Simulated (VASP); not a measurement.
# TeRu (Fm-3m) in VASP: a series of runs

TeRu is run at these levels: PBE+U; tasks: single point.

Program: VASP 6.6.1. These are calculated values, not measurements. Logs are shortened: lines on timing, memory, paths and dates and some standing lists are left out, and cuts for length are marked.

## 1. The cell of the first run

It takes space group Fm-3m (No. 225, cubic). The conventional cell has a = 5.738 Å, b = 5.738 Å, c = 5.738 Å, α = 90.00°, β = 90.00°, γ = 90.00°. Ru (site symmetry m-3m) has 6 Te at 2.87 Å within 3.8 Å. Te (site symmetry m-3m) has 6 Ru at 2.87 Å within 3.8 Å.

## 2. Single point, PBE+U, collinear spin, ferrimagnetic start

Contents of INCAR:

```
  ALGO = Normal
  EDIFF = 1E-6
  ENCUT = 500
  GGA = PE
  GGA_COMPAT = False
  ISIF = 2
  ISMEAR = 0
  ISPIN = 2
  LASPH = True
  LCHARG = False
  LDAU = True
  LDAUJ = 0 0
  LDAUL = 2 -1
  LDAUPRINT = 1
  LDAUTYPE = 2
  LDAUU = 4 0
  LMAXMIX = 4
  LORBIT = 11
  LREAL = False
  LWAVE = False
  MAGMOM = 2.23 -0.2
  NBANDS = 21
  NELM = 200
  PREC = Accurate
  SIGMA = 0.05
```

Contents of KPOINTS:

```
k-points
0
Gamma
  6 6 6
```

Contents of POSCAR:

```
TeRu
1.0
    0.0000000000      2.8688747200      2.8688747200
    2.8688747200      0.0000000000      2.8688747200
    2.8688747200      2.8688747200      0.0000000000
Ru Te
1 1
Direct
    0.5000000000      0.5000000000      0.5000000000
    0.0000000000      0.0000000000      0.0000000000
```

Potentials or basis: VASP PAW PBE potentials, release 64 (Ru_pv, Te).

Started as:

```sh
cat potpaw_PBE.64/Ru_pv/POTCAR potpaw_PBE.64/Te/POTCAR > POTCAR
mpirun -np 1 vasp_std > vasp.out
```

OUTCAR:

```text
EDIFF = 1E-6
   ENCUT = 500
   GGA = PE
   ISIF = 2
   ISMEAR = 0
   ISPIN = 2
   LASPH = True
   LORBIT = 11
   LREAL = False
   NELM = 200
   PREC = Accurate

 ion  position               nearest neighbor table
   1  0.500  0.500  0.500-   2 2.87   2 2.87   2 2.87   2 2.87   2 2.87   2 2.87
   2  0.000  0.000  0.000-   1 2.87   1 2.87   1 2.87   1 2.87   1 2.87   1 2.87

  LATTYP: Found a face centered cubic cell.
 ALAT       =     5.7377494400

  Lattice vectors:

 A1 = (   0.0000000000,   2.8688747200,   2.8688747200)
 A2 = (   2.8688747200,   0.0000000000,   2.8688747200)
 A3 = (   2.8688747200,   2.8688747200,   0.0000000000)

Analysis of symmetry for initial positions (statically):
=====================================================================
 Subroutine PRICEL returns:
 Original cell was already a primitive cell.

 Routine SETGRP: Setting up the symmetry group for a
 face centered cubic supercell.

 Subroutine GETGRP returns: Found 48 space group operations
 (whereof 48 operations were pure point group operations)
 out of a pool of 48 trial point group operations.

The static configuration has the point symmetry O_h .

Analysis of symmetry for dynamics (positions and initial velocities):
=====================================================================
 Subroutine PRICEL returns:
 Original cell was already a primitive cell.

 Routine SETGRP: Setting up the symmetry group for a
 face centered cubic supercell.

 Subroutine GETGRP returns: Found 48 space group operations
 (whereof 48 operations were pure point group operations)
 out of a pool of 48 trial point group operations.

The dynamic configuration has the point symmetry O_h .

Analysis of structural, dynamic, and magnetic symmetry:
=====================================================================
 Subroutine PRICEL returns:
 Original cell was already a primitive cell.

 Routine SETGRP: Setting up the symmetry group for a
 face centered cubic supercell.

 Subroutine GETGRP returns: Found 48 space group operations
 (whereof 48 operations were pure point group operations)
 out of a pool of 48 trial point group operations.

The overall configuration has the point symmetry O_h .

 Subroutine INISYM returns: Found 48 space group operations
 (whereof 48 operations are pure point group operations),
 and found     1 'primitive' translations

----------------------------------------------------------------------------------------

                                     Primitive cell

  volume of cell :      47.2242

  direct lattice vectors                    reciprocal lattice vectors
     0.000000000  2.868874720  2.868874720    -0.174284362  0.174284362  0.174284362
     2.868874720  0.000000000  2.868874720     0.174284362 -0.174284362  0.174284362
     2.868874720  2.868874720  0.000000000     0.174284362  0.174284362 -0.174284362

  length of vectors
     4.057201538  4.057201538  4.057201538     0.301869370  0.301869370  0.301869370

  position of ions in fractional coordinates (direct lattice)
     0.500000000  0.500000000  0.500000000
     0.000000000  0.000000000  0.000000000

  ion indices of the primitive-cell ions
   primitive index   ion index
                 1           1
                 2           2

----------------------------------------------------------------------------------------

 KPOINTS: k-points

Automatic generation of k-mesh.
 Grid dimensions read from file:
 generate k-points for:    6    6    6

 Generating k-lattice:

  Cartesian coordinates                     Fractional coordinates (reciprocal lattice)
    -0.029047394  0.029047394  0.029047394     0.166666667  0.000000000  0.000000000
     0.029047394 -0.029047394  0.029047394     0.000000000  0.166666667  0.000000000
     0.029047394  0.029047394 -0.029047394     0.000000000  0.000000000  0.166666667

  Length of vectors
     0.050311562  0.050311562  0.050311562

  Shift w.r.t. Gamma in fractional coordinates (k-lattice)
     0.000000000  0.000000000  0.000000000

 Subroutine IBZKPT returns following result:
 ===========================================

 Found     16 irreducible k-points:

 Following reciprocal coordinates:
            Coordinates               Weight
  0.000000  0.000000  0.000000      1.000000
  0.166667  0.000000  0.000000      8.000000
  0.333333  0.000000  0.000000      8.000000
  0.500000  0.000000  0.000000      4.000000
  0.166667  0.166667  0.000000      6.000000
  0.333333  0.166667  0.000000     24.000000
[... 8 lines left out ...]
 -0.333333  0.333333  0.166667     24.000000
 -0.333333  0.500000  0.166667     12.000000
   k-points           NKPTS =     16   k-points in BZ     NKDIM =     16   number of bands    NBANDS=     21
   number of dos      NEDOS =    301   number of ions     NIONS =      2
   total plane-waves  NPLWV =  27000
   dimension x,y,z NGX =    30 NGY =   30 NGZ =   30
   dimension x,y,z NGXF=    60 NGYF=   60 NGZF=   60
   ions per type =               1   1
   NGX,Y,Z   is equivalent  to a cutoff of  12.29, 12.29, 12.29 a.u.
   NGXF,Y,Z  is equivalent  to a cutoff of  24.59, 24.59, 24.59 a.u.
 SYSTEM =  unknown system
   PREC   = accura    normal or accurate (medium, high low for compatibility)
   ISTART =      0    job   : 0-new  1-cont  2-samecut
   ICHARG =      2    charge: 1-file 2-atom 10-const
   ISPIN  =      2    spin polarized calculation?
   LNONCOLLINEAR =      F non collinear calculations
   LSORBIT =      F    spin-orbit coupling
   LASPH  =      T    aspherical Exc in radial PAW
   ENCUT  =  500.0 eV  36.75 Ry    6.06 a.u.   7.40  7.40  7.40*2*pi/ulx,y,z
   NELM   =    200;   NELMIN=  2; NELMDL= -5     # of ELM steps
   EDIFF  = 0.1E-05   stopping-criterion for ELM
   LREAL  =      F    real-space projection
   EDIFFG = 0.1E-04   stopping-criterion for IOM
   NSW    =      0    number of steps for IOM
   IBRION =     -1    ionic relax: 0-MD 1-quasi-New 2-CG
   NFREE  =      0    steps in history (QN), initial steepest desc. (CG)
   ISIF   =      2    stress and relaxation
   ISYM   =      2    0-nonsym 1-usesym 2-fastsym
   POTIM  = 0.5000    time-step for ionic-motion
   TEBEG  =    0.0;   TEEND  =   0.0 temperature during run
   PSTRESS=    0.0 pullay stress
   NELECT =      20.0000    total number of electrons
   NUPDOWN=      -1.0000    fix difference up-down
   EMIN   =  10.00;   EMAX   =-10.00  energy-range for DOS
   EFERMI =   0.00;   METHOD = LEGACY
   ISMEAR =     0;   SIGMA  =   0.05  broadening in eV -4-tet -1-fermi 0-gaus
   EFERMI_NEDOS =   21; number of points for ismear=-14 and -15
   IALGO  =     38    algorithm
   IMIX   =      4    mixing-type and parameters
     AMIX     =   0.40;   BMIX     =  1.00
     AMIX_MAG =   1.60;   BMIX_MAG =  1.00
  volume/ion in A,a.u.               =      23.61       159.34
  Fermi-wavevector in a.u.,A,eV,Ry     =   1.229410  2.323247 20.564496  1.511448
  Thomas-Fermi vector in A             =   2.364298
   LORBIT       =     11    0 simple, 1 ext, 2 COOP (PROOUT), +10 PAW based schemes
 LDA+U is selected, type is set to LDAUTYPE =  2
   angular momentum for each species LDAUL =     2   -1
   U (eV)           for each species LDAUU =   4.0  0.0
   J (eV)           for each species LDAUJ =   0.0  0.0
   GGA     = PE    functional components
   LHFCALC =     F    Hartree Fock is set to
   AEXX    =    0.0000 exact exchange contribution
   IVDW    =     0    specifies the selected vdW correction
   LEPSILON=     F    determine dielectric tensor
   LRPA    =     F    only Hartree local field effects (RPA)
 spin polarized calculation
 Gauss-broadening in eV      SIGMA  =   0.05
  energy-cutoff  :      500.00
  volume of cell :       47.22
 maximum number of plane-waves:      1243
 NGX is ok and might be reduce to    30

atom =   1  type =  1  l = 2

 onsite density matrix

spin component  1

  0.8685  0.0000 -0.0000 -0.0000 -0.0000
  0.0000  0.8685  0.0000 -0.0000  0.0000
 -0.0000  0.0000  0.7651  0.0000  0.0000
 -0.0000 -0.0000  0.0000  0.8685 -0.0000
 -0.0000  0.0000  0.0000 -0.0000  0.7651

spin component  2

  0.5218 -0.0000  0.0000 -0.0000  0.0000
 -0.0000  0.5218  0.0000  0.0000  0.0000
  0.0000  0.0000  0.1907  0.0000  0.0000
 -0.0000  0.0000  0.0000  0.5218 -0.0000
  0.0000  0.0000  0.0000 -0.0000  0.1907

 occupancies and eigenvectors

  o =  0.1907  v =  0.0000  0.0000  0.0000  0.0000  0.0000  0.0000 -0.0000 -0.0153 -0.0000  0.9999      0.0000  0.0000  0.0000  0.0000  0.0000  0.0000  0.0000  0.0000  0.0000  0.0000
  o =  0.1907  v =  0.0000  0.0000  0.0000  0.0000  0.0000  0.0000  0.0000  0.9999 -0.0000  0.0153      0.0000  0.0000  0.0000  0.0000  0.0000  0.0000  0.0000  0.0000  0.0000  0.0000
  o =  0.5218  v =  0.0000  0.0000  0.0000  0.0000  0.0000  0.0000  0.1068 -0.0000 -0.9943 -0.0000      0.0000  0.0000  0.0000  0.0000  0.0000  0.0000  0.0000  0.0000  0.0000  0.0000
  o =  0.5218  v =  0.0000  0.0000  0.0000  0.0000  0.0000  1.0000  0.0000  0.0000  0.0000  0.0000      0.0000  0.0000  0.0000  0.0000  0.0000  0.0000  0.0000  0.0000  0.0000  0.0000
  o =  0.5218  v =  0.0000  0.0000  0.0000  0.0000  0.0000  0.0000  0.9943  0.0000  0.1068  0.0000      0.0000  0.0000  0.0000  0.0000  0.0000  0.0000  0.0000  0.0000  0.0000  0.0000
  o =  0.7651  v =  0.0000  0.0000 -0.0404 -0.0000  0.9992  0.0000  0.0000  0.0000  0.0000  0.0000      0.0000  0.0000  0.0000  0.0000  0.0000  0.0000  0.0000  0.0000  0.0000  0.0000
  o =  0.7651  v =  0.0000  0.0000  0.9992  0.0000  0.0404  0.0000  0.0000  0.0000  0.0000  0.0000      0.0000  0.0000  0.0000  0.0000  0.0000  0.0000  0.0000  0.0000  0.0000  0.0000
  o =  0.8685  v =  0.0000  0.6645 -0.0000  0.7473 -0.0000  0.0000  0.0000  0.0000  0.0000  0.0000      0.0000  0.0000  0.0000  0.0000  0.0000  0.0000  0.0000  0.0000  0.0000  0.0000
  o =  0.8685  v =  1.0000  0.0000  0.0000  0.0000  0.0000  0.0000  0.0000  0.0000  0.0000  0.0000      0.0000  0.0000  0.0000  0.0000  0.0000  0.0000  0.0000  0.0000  0.0000  0.0000
  o =  0.8685  v =  0.0000 -0.7473 -0.0000  0.6645  0.0000  0.0000  0.0000  0.0000  0.0000  0.0000      0.0000  0.0000  0.0000  0.0000  0.0000  0.0000  0.0000  0.0000  0.0000  0.0000

 number of electron      19.9999999 magnetization       2.2961939

 Free energy of the ion-electron system (eV)
  ---------------------------------------------------
  ext. energy  EPLUGINS =         0.00000000
  ---------------------------------------------------
  free energy    TOTEN  =        -6.97440103 eV

  energy without entropy =       -6.96814431  energy(sigma->0) =       -6.97127267

 E-fermi :   7.9198     XC(G=0): -10.7488

 val. band max:        7.9072700001   @ k =  -0.3333   0.5000   0.1667
 cond. band min:       7.9388503904   @ k =   0.5000   0.3333   0.0000
 fundamental gap:      0.0315803903
 Fermi energy:         7.9198466421

 spin component 1

 k-point     1 :       0.0000    0.0000    0.0000
  band No.  band energies     occupation
      1     -35.0497      1.00000
      2     -35.0497      1.00000
      3     -35.0497      1.00000
      4      -4.6841      1.00000
      5       4.4623      1.00000
      6       4.4623      1.00000
[... 357 lines left out ...]
      4      -3.2826      1.00000
      5       3.3166      1.00000
      6       3.4817      1.00000
[... 13 lines left out ...]
     20      21.7653      0.00000
     21      23.3071      0.00000
 Fermi energy:         7.9198466421

 spin component 2

 k-point     1 :       0.0000    0.0000    0.0000
  band No.  band energies     occupation
      1     -33.3831      1.00000
      2     -33.3831      1.00000
      3     -33.3830      1.00000
      4      -4.6642      1.00000
      5       6.7885      1.00000
      6       6.7886      1.00000
[... 358 lines left out ...]
      5       3.5634      1.00000
      6       4.4206      1.00000
[... 13 lines left out ...]
     20      21.6525      0.00000
     21      23.7572      0.00000

------------------------ aborting loop because EDIFF is reached ----------------------------------------

  FORCE on cell =-STRESS in cart. coord.  units (eV):
  Direction    XX          YY          ZZ          XY          YZ          ZX
  --------------------------------------------------------------------------------------
  -------------------------------------------------------------------------------------
  Total       -1.0110801     -1.0110801     -1.0110801      0.0000000     -0.0000000      0.0000000
  in kB      -34.3029453    -34.3029453    -34.3029453      0.0000000     -0.0000000      0.0000000
  external PRESSURE =     -34.3029453 kB  Pullay stress =       0.0000000 kB

 VOLUME and BASIS-vectors are now :
 -----------------------------------------------------------------------------
  energy-cutoff  :      500.00
  volume of cell :       47.22
      direct lattice vectors                 reciprocal lattice vectors
     0.000000000  2.868874720  2.868874720    -0.174284362  0.174284362  0.174284362
     2.868874720  0.000000000  2.868874720     0.174284362 -0.174284362  0.174284362
     2.868874720  2.868874720  0.000000000     0.174284362  0.174284362 -0.174284362

 POSITION                                       TOTAL-FORCE (eV/Angst)
 -----------------------------------------------------------------------------------
      2.86887      2.86887      2.86887        -0.000000     -0.000000      0.000000
      0.00000      0.00000      0.00000         0.000000      0.000000     -0.000000
 -----------------------------------------------------------------------------------
    total drift:                                0.000000     -0.000000      0.000000

  FREE ENERGIE OF THE ION-ELECTRON SYSTEM (eV)
  ---------------------------------------------------
  free  energy   TOTEN  =        -6.9744010264 eV

  energy  without entropy=       -6.9681443145  energy(sigma->0) =       -6.97127267

 total charge

# of ion       s       p       d       tot
------------------------------------------
    1        0.247   6.113   6.039  12.399
    2        1.361   1.938   0.058   3.357
--------------------------------------------------
tot          1.608   8.051   6.097  15.756

 magnetization (x)

# of ion       s       p       d       tot
------------------------------------------
    1        0.050   0.027   2.179   2.256
    2        0.022  -0.064   0.011  -0.032
--------------------------------------------------
tot          0.072  -0.037   2.190   2.225
```

Wall time 85 s (1 thread of Intel Xeon 8481C, shared host); peak memory 0.19 GiB.

What came out:

```yaml
Free_energy: -6.9744 eV
Pressure: -3.4 GPa
Net_moment: 2.30 μB per cell
Site_moments: Ru +2.26; Te -0.03 μB
Valence_electrons_inside_the_program's_atomic_spheres: Ru 12.40; Te 3.36
```

Eigenvalues of the final occupation matrices:
```
    site  spin  trace               eigenvalues
site 1 d     1   4.14  0.77 0.77 0.87 0.87 0.87
site 1 d     2   1.95  0.19 0.19 0.52 0.52 0.52
```

Caveat: the cell stands under tension; spin-orbit coupling is left out, which moves the levels of the heavy elements; the U is typed as a test and isn't derived for this compound. The state reached can hang on the start; a lower one may exist.

## 3. Single point, PBE+U, collinear spin

Contents of INCAR:

```
PREC = Accurate ; ENCUT = 500
EDIFF = 1E-6 ; ISMEAR = 0
SIGMA = 0.05 ; LREAL = False
LASPH = True ; NELM = 200
ALGO = Normal ; ISIF = 2
LWAVE = False ; LCHARG = False
ISPIN = 2 ; MAGMOM = 2.37 -0.04
LORBIT = 11 ; LMAXMIX = 4
LDAU = True ; LDAUTYPE = 2
LDAUL = 2 -1 ; LDAUU = 4 0
LDAUJ = 0 0 ; LDAUPRINT = 1
GGA = PE ; NBANDS = 21
GGA_COMPAT = False
```

Contents of KPOINTS:

```
Automatic mesh
0
Gamma
  6 6 6
```

POSCAR is that of step 2.

Potentials or basis: VASP PAW PBE potentials, release 64 (Ru_pv, Te).

Started as:

```sh
cat potpaw_PBE.64/Ru_pv/POTCAR potpaw_PBE.64/Te/POTCAR > POTCAR
mpirun -np 1 vasp_std > vasp.out
```

It took 73 s on 1 thread of Intel Xeon 8481C, shared host; peak memory 0.19 GiB.

It converged, with:

```yaml
Free_energy: -6.9744 eV
Pressure: -3.4 GPa
Net_moment: 2.30 μB per cell
Site_moments: Ru +2.26; Te -0.03 μB
Valence_electrons_inside_the_program's_atomic_spheres: Ru 12.40; Te 3.36
```

Levels at points of the mesh, in eV from the Fermi level:
Spin up:
| k point | band 7 | band 8 | band 9 | band 10 | band 11 | band 12 | band 13 | band 14 | band 15 | band 16 |
| --- | --- | --- | --- | --- | --- | --- | --- | --- | --- | --- |
| (0.00, 0.00, 0.00) | -3.46 | -3.37 | -3.37 | -0.42 | -0.42 | -0.42 | 3.22 | 8.16 | 9.08 | 9.08 |
| (0.50, 0.00, 0.00) | -4.82 | -2.88 | -2.88 | -2.22 | 2.33 | 2.33 | 3.42 | 5.42 | 5.42 | 8.98 |
| (0.50, 0.50, 0.00) | -3.07 | -2.67 | -2.67 | -2.24 | -2.24 | -1.74 | 1.24 | 6.24 | 10.92 | 11.37 |
Spin down:
```tsv
k point	band 5	band 6	band 7	band 8	band 9	band 10	band 11	band 12	band 13	band 14
(0.00, 0.00, 0.00)	-1.13	-1.13	-1.13	-0.40	-0.40	-0.40	0.24	0.24	3.56	8.02
(0.50, 0.00, 0.00)	-5.79	-2.95	-2.95	-0.13	-0.13	0.12	3.44	4.42	4.42	5.71
(0.50, 0.50, 0.00)	-4.63	-2.20	-2.20	-2.00	0.04	0.04	0.74	1.41	2.59	7.05
```

Eigenvalues of the final occupation matrices:
```
    site  spin  trace               eigenvalues
site 1 d     1   4.14  0.77 0.77 0.87 0.87 0.87
site 1 d     2   1.95  0.19 0.19 0.52 0.52 0.52
```

Caveat: the cell stands under tension; spin-orbit coupling is left out, which moves the levels of the heavy elements; the U is typed as a test and isn't derived for this compound.
